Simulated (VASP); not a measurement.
BP: single point with PBE

BP:

```xyz
2
Lattice="0.0000 2.2690 2.2690 2.2690 0.0000 2.2690 2.2690 2.2690 0.0000" Properties=species:S:1:pos:R:3 pbc="T T T"
P     3.4011    3.3991    3.4266
B     0.0149   -0.0276   -0.0015
```

This cell differs from its parent crystal: atoms moved at random.

| Quantity | Value |
| --- | --- |
| Program | VASP 6.6.1 |
| Task | single point |
| Functional | PBE |
| Potentials or basis | VASP PAW PBE potentials, release 64 (P, B) |
| Cutoff | 520 eV |
| k mesh | 10 × 10 × 10 |
| Occupations | fermi-dirac, width 0.05 eV |
| Spin | no spin polarisation |
| Dipole correction | no |
| Further INCAR settings | ALGO = Normal; EDIFF = 1e-06; NBANDS = 11 |

The pressure is 1.0 GPa and the largest force is 0.680 eV/Å. The band gap on the k mesh is 0.89 eV, indirect (least direct gap 2.84 eV).

Forces on the atoms (eV/Å):
```
P    0.298 -0.417 -0.447
B   -0.298  0.417  0.447
```

Stress tensor (GPa, compression positive):
```
 1.04  1.16  1.08
 1.16  1.01 -0.76
 1.08 -0.76  1.00
```

Levels at points of the mesh, in eV from the valence-band top:
```tsv
k point	band 1	band 2	band 3	band 4	band 5	band 6	band 7	band 8	band 9
(0.00, 0.00, 0.00)	-15.80	-0.54	-0.47	0.00	2.84	3.14	3.19	7.03	11.17
(0.50, 0.00, 0.00)	-12.53	-9.24	-2.18	-2.12	3.42	4.25	4.32	9.71	14.30
(0.00, 0.50, 0.00)	-12.47	-9.41	-2.27	-1.90	3.44	4.16	4.63	9.80	14.12
(0.00, 0.00, 0.50)	-12.46	-9.41	-2.26	-1.90	3.44	4.17	4.64	9.80	14.12
(0.50, 0.50, 0.50)	-12.45	-9.44	-2.24	-1.91	3.44	4.20	4.63	9.81	14.12
(0.50, 0.50, 0.00)	-10.95	-8.92	-4.52	-4.39	0.98	1.33	11.77	11.81	14.86
(0.00, 0.50, 0.50)	-10.95	-8.92	-4.50	-4.40	0.98	1.32	11.78	11.80	14.86
(0.50, 0.00, 0.50)	-10.95	-8.92	-4.51	-4.39	0.98	1.33	11.77	11.81	14.86
```

It took 86 s on 1 thread of Intel(R) Xeon(R) Platinum 8488C (Sapphire Rapids), with other jobs on the host, peak memory 0.23 GiB.

Caveat: the cell differs from its parent crystal (atoms moved at random). A k mesh can miss the band edges.
